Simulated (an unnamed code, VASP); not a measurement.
AlAs: VASP beside the unnamed code

File INCAR:

```
  ALGO = Normal
  EDIFF = 1E-8
  ENCUT = 400
  GGA = PS
  GGA_COMPAT = F
  ISIF = 2
  ISMEAR = -1
  LASPH = T
  LCHARG = F
  LEFG = T
  LREAL = F
  LWAVE = F
  NBANDS = 11
  NELM = 120
  PREC = Accurate
  SIGMA = 0.05
```

Contents of KPOINTS:

```
k-points
0
Gamma
  11 11 11
```

File POSCAR:

```
AlAs
1.0
    0.0000000000      2.8304000000      2.8870080000
    2.8304000000      0.0000000000      2.8870080000
    2.8304000000      2.8304000000      0.0000000000
Al As
1 1
Direct
    0.0000000000      0.0000000000      0.0000000000
    0.7500000000      0.7500000000      0.7500000000
```

Input for the unnamed code:

```yaml
crystal:
  lattice:
    - [0.0, 2.8304, 2.887008]
    - [2.8304, 0.0, 2.887008]
    - [2.8304, 2.8304, 0.0]
  atoms:
    - { symbol: Al, position: [0.0, 0.0, 0.0] }
    - { symbol: As, position: [0.75, 0.75, 0.75] }
kpoints:
  mp_grid: { grid: [11, 11, 11] }
scf:
  occupations: { method: fermi_dirac, width: 0.05 }
hamiltonian:
  xc: pbesol
  pseudopotentials: { kind: all_electron, datasets: crystal }
output:
  forces: true
  stress: true
  eigenvalues: true
  efg: { contact_densities: true }
```

Change from the starting cell: zz strain of +2 %, crystal datasets.

Alike in both runs: task electric field gradients; functional PBEsol; k mesh 11 × 11 × 11; occupations fermi-dirac, width 0.05 eV; no spin polarisation.

|  | VASP | unnamed code |
| --- | --- | --- |
| version | VASP 6.6.1 | unnamed code |
| potentials or method | VASP PAW PBE potentials, release 64 (Al, As), cutoff 400 eV | all-electron PAW with datasets made for the crystal, scalar-relativistic |

```csv
,VASP,unnamed code,unnamed code less VASP
pressure (GPa),-0.6,-0.9,-0.26
"traceless stress, the component that is largest in VASP (GPa)",-0.74,-0.74,-0.005
size of Vzz on the site where it differs most (V/Å²),5.1,5.4,+0.32
```

VASP's potentials were made for PBE, not for PBEsol. The unnamed code ran all-electron here, and VASP with PAW potentials.

Cost of the runs:

- unnamed code: 8.8 s of wall time on 1 thread of an Intel Xeon Platinum 8488C (Sapphire Rapids), started by `dft run input.yaml --threads 1 --pin off --max-ram 3072MiB --backend cpu --events-out ev --progress --plain --runs-dir out`.

Each time is that of a single run on a shared host, so it is rough. A run may also have computed things that aren't shown. The unnamed code was a development build. These times show the scale of the cost.
